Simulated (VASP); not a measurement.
# NaHf2 (I4/mmm) in VASP: single point with PBE

Aim: the single point of NaHf2 with PBE.

Everything below comes from runs of VASP 6.6.1. Logs are shortened: lines on timing, memory, paths and dates and some standing lists are left out, and cuts for length are marked.

### 1 The cell of the first run

Symmetry: I4/mmm, No. 139, tetragonal system. Conventional cell: a = 3.111 Å, b = 3.111 Å, c = 16.160 Å, α = 90.00°, β = 90.00°, γ = 90.00°. Na (site symmetry 4/mmm) has 4 Na at 3.11 Å and 8 Hf at 3.74 Å within 4.1 Å. Hf (site symmetry 4mm) has 8 Hf at 2.99 to 3.11 Å and 4 Na at 3.74 Å within 3.9 Å.

### 2 Single point, PBE

INCAR reads:

```
ALGO = Fast
EDIFF = 1E-6
ENCUT = 520
GGA = PE
ISIF = 2
ISMEAR = 0
KPAR = 2
LASPH = True
LCHARG = False
LREAL = False
LWAVE = False
NBANDS = 20
NELM = 60
PREC = Accurate
SIGMA = 0.1
```

KPOINTS reads:

```
k-points
0
Gamma
  20 20 20
```

POSCAR reads:

```
NaHf2
1.0
   -1.5555896676      1.5555896676      8.0801345186
    1.5555896676     -1.5555896676      8.0801345186
    1.5555896676      1.5555896676     -8.0801345186
Na Hf
1 2
Direct
    0.0000000000      0.0000000000      0.0000000000
    0.6874590516      0.6874590516      0.0000000000
    0.3125409484      0.3125409484      0.0000000000
```

Potentials or basis: VASP PAW PBE potentials, release 64 (Na_pv, Hf_pv).

Launch:

```
cat potpaw_PBE.64/Na_pv/POTCAR potpaw_PBE.64/Hf_pv/POTCAR > POTCAR
mpirun -np 2 vasp_std > vasp.out
```

OUTCAR:

```text
EDIFF = 1E-6
   ENCUT = 520
   GGA = PE
   ISIF = 2
   ISMEAR = 0
   LASPH = True
   LREAL = False
   NELM = 60
   PREC = Accurate

 ion  position               nearest neighbor table
   1  0.000  0.000  0.000-
   2  0.687  0.687  0.000-   3 2.99   3 2.99   3 2.99   3 2.99
   3  0.313  0.313  0.000-   2 2.99   2 2.99   2 2.99   2 2.99

  LATTYP: Found a body centered tetragonal cell.
 ALAT       =     3.1111793352
 C/A-ratio  =     5.1942582847

  Lattice vectors:

 A1 = (  -1.5555896676,   1.5555896676,   8.0801345186)
 A2 = (   1.5555896676,  -1.5555896676,   8.0801345186)
 A3 = (   1.5555896676,   1.5555896676,  -8.0801345186)

Analysis of symmetry for initial positions (statically):
=====================================================================
 Subroutine PRICEL returns:
 Original cell was already a primitive cell.

 Routine SETGRP: Setting up the symmetry group for a
 body centered tetragonal supercell.

 Subroutine GETGRP returns: Found 16 space group operations
 (whereof 16 operations were pure point group operations)
 out of a pool of 16 trial point group operations.

The static configuration has the point symmetry D_4h.

Analysis of symmetry for dynamics (positions and initial velocities):
=====================================================================
 Subroutine PRICEL returns:
 Original cell was already a primitive cell.

 Routine SETGRP: Setting up the symmetry group for a
 body centered tetragonal supercell.

 Subroutine GETGRP returns: Found 16 space group operations
 (whereof 16 operations were pure point group operations)
 out of a pool of 16 trial point group operations.

The dynamic configuration has the point symmetry D_4h.

 Subroutine INISYM returns: Found 16 space group operations
 (whereof 16 operations are pure point group operations),
 and found     1 'primitive' translations

----------------------------------------------------------------------------------------

                                     Primitive cell

  volume of cell :      78.2112
[... 82 lines left out ...]
   PREC   = accura    normal or accurate (medium, high low for compatibility)
   ISTART =      0    job   : 0-new  1-cont  2-samecut
   ICHARG =      2    charge: 1-file 2-atom 10-const
   ISPIN  =      1    spin polarized calculation?
   LNONCOLLINEAR =      F non collinear calculations
   LSORBIT =      F    spin-orbit coupling
   LASPH  =      T    aspherical Exc in radial PAW
   ENCUT  =  520.0 eV  38.22 Ry    6.18 a.u.  15.57 15.57 15.57*2*pi/ulx,y,z
   NELM   =     60;   NELMIN=  2; NELMDL= -5     # of ELM steps
   EDIFF  = 0.1E-05   stopping-criterion for ELM
   LREAL  =      F    real-space projection
   EDIFFG = 0.1E-04   stopping-criterion for IOM
   NSW    =      0    number of steps for IOM
   IBRION =     -1    ionic relax: 0-MD 1-quasi-New 2-CG
   NFREE  =      0    steps in history (QN), initial steepest desc. (CG)
   ISIF   =      2    stress and relaxation
   ISYM   =      2    0-nonsym 1-usesym 2-fastsym
   POTIM  = 0.5000    time-step for ionic-motion
   TEBEG  =    0.0;   TEEND  =   0.0 temperature during run
   PSTRESS=    0.0 pullay stress
   NELECT =      27.0000    total number of electrons
   NUPDOWN=      -1.0000    fix difference up-down
   EMIN   =  10.00;   EMAX   =-10.00  energy-range for DOS
   EFERMI =   0.00;   METHOD = LEGACY
   ISMEAR =     0;   SIGMA  =   0.10  broadening in eV -4-tet -1-fermi 0-gaus
   EFERMI_NEDOS =   21; number of points for ismear=-14 and -15
   IALGO  =     68    algorithm
   IMIX   =      4    mixing-type and parameters
     AMIX     =   0.40;   BMIX     =  1.00
     AMIX_MAG =   1.60;   BMIX_MAG =  1.00
  volume/ion in A,a.u.               =      26.07       175.93
  Fermi-wavevector in a.u.,A,eV,Ry     =   1.148435  2.170228 17.944773  1.318904
  Thomas-Fermi vector in A             =   2.285110
   LORBIT       =      0    0 simple, 1 ext, 2 COOP (PROOUT), +10 PAW based schemes
   GGA     = PE    functional components
   LHFCALC =     F    Hartree Fock is set to
   AEXX    =    0.0000 exact exchange contribution
   IVDW    =     0    specifies the selected vdW correction
   LEPSILON=     F    determine dielectric tensor
   LRPA    =     F    only Hartree local field effects (RPA)
 non-spin polarized calculation
 RMM-DIIS sequential band-by-band and
 Gauss-broadening in eV      SIGMA  =   0.10
  energy-cutoff  :      520.00
  volume of cell :       78.21
 maximum number of plane-waves:      2136
   NGX = 31   NGY = 31   NGZ = 31

 number of electron      26.9999995 magnetization

 Free energy of the ion-electron system (eV)
  ---------------------------------------------------
  ext. energy  EPLUGINS =         0.00000000
  ---------------------------------------------------
  free energy    TOTEN  =       -20.44173335 eV

  energy without entropy =      -20.43401362  energy(sigma->0) =      -20.43787348

 E-fermi :   2.8191     XC(G=0):  -9.4520

 val. band max:        2.8155820358   @ k =   0.3500   0.0500   0.0000
 cond. band min:       2.8210393597   @ k =  -0.3000   0.5000   0.3000
 fundamental gap:      0.0054573240
 Fermi energy:         2.8191184109

 k-point     1 :       0.0000    0.0000    0.0000
  band No.  band energies     occupation
      1     -27.9845      2.00000
      2     -27.5708      2.00000
      3     -27.5708      2.00000
      4     -27.4271      2.00000
      5     -27.3035      2.00000
      6     -27.3035      2.00000
[... 541 lines left out ...]
     19       5.1274      0.00000
     20       7.7001      0.00000

 [... further k-points ...]

------------------------ aborting loop because EDIFF is reached ----------------------------------------

  FORCE on cell =-STRESS in cart. coord.  units (eV):
  Direction    XX          YY          ZZ          XY          YZ          ZX
  --------------------------------------------------------------------------------------
  -------------------------------------------------------------------------------------
  Total       -0.1517140     -0.1517140     -0.1269154      0.0000000      0.0000000      0.0000000
  in kB       -3.1079027     -3.1079027     -2.5998977      0.0000000      0.0000000      0.0000000
  external PRESSURE =      -2.9385677 kB  Pullay stress =       0.0000000 kB

 VOLUME and BASIS-vectors are now :
 -----------------------------------------------------------------------------
  energy-cutoff  :      520.00
  volume of cell :       78.21
      direct lattice vectors                 reciprocal lattice vectors
    -1.555589668  1.555589668  8.080134519     0.000000000  0.321421523  0.061880158
     1.555589668 -1.555589668  8.080134519     0.321421523  0.000000000  0.061880158
     1.555589668  1.555589668 -8.080134519     0.321421523  0.321421523  0.000000000

 POSITION                                       TOTAL-FORCE (eV/Angst)
 -----------------------------------------------------------------------------------
      0.00000      0.00000      0.00000         0.000000      0.000000      0.000000
      0.00000      0.00000     11.10952        -0.000000     -0.000000      0.066689
      0.00000      0.00000      5.05075        -0.000000     -0.000000     -0.066689
 -----------------------------------------------------------------------------------
    total drift:                                0.000000     -0.000000      0.000000

  FREE ENERGIE OF THE ION-ELECTRON SYSTEM (eV)
  ---------------------------------------------------
  free  energy   TOTEN  =       -20.4417333465 eV

  energy  without entropy=      -20.4340136196  energy(sigma->0) =      -20.43787348
```

Run time: 47 min. Hardware: 2 MPI ranks of Intel Xeon Platinum 8488C (Sapphire Rapids), shared host; peak memory 1.3 GiB.

Results:

```
Free energy            : -20.4417 eV
Pressure               : -0.3 GPa
Largest force          : 0.067 eV/Å
Band gap on the k mesh : zero (an odd number of electrons rules out a gap without spin polarisation)
```

Forces in eV/Å, atoms in the order of the input:
```
Na   0.000  0.000  0.000
Hf   0.000  0.000  0.067
Hf   0.000  0.000 -0.067
```

Caveat: spin-orbit coupling is left out, which moves the levels of the heavy elements.
